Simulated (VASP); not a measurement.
A run of VASP 6.6.1:

Contents of INCAR:

```
PREC = Accurate
ENCUT = 520
EDIFF = 1E-8
ISMEAR = -1
SIGMA = 0.05
LREAL = F
LASPH = T
NELM = 120
ALGO = Normal
ISIF = 2
LWAVE = F
LCHARG = F
GGA = PS
LEFG = T
NBANDS = 16
GGA_COMPAT = F
```

KPOINTS

```
regular mesh
0
Gamma
  13 13 12
```

POSCAR

```
WC
1.0
    2.9005014360      0.0000000000      0.0000000000
   -1.4502507180      2.5119079273      0.0000000000
    0.0000000000      0.0000000000      2.8007100000
W C
1 1
Direct
    0.0000000000      0.0000000000      0.0000000000
    0.6666666667      0.3333333333      0.5000000000
```

Potentials or basis: VASP PAW PBE potentials, release 64 (W_sv, C).

Run with:

```bash
$ cat potpaw_PBE.64/W_sv/POTCAR potpaw_PBE.64/C/POTCAR > POTCAR
$ mpirun -np 1 vasp_std > vasp.out
```

Hardware: 1 thread of Intel Xeon 8481C (shared host).

Q: How long does it take, and how much memory?

A: Wall time 35 s on 1 thread of Intel Xeon 8481C, on a shared host, peak memory 0.18 GiB. Counts: scf iterations 15, k points 147.
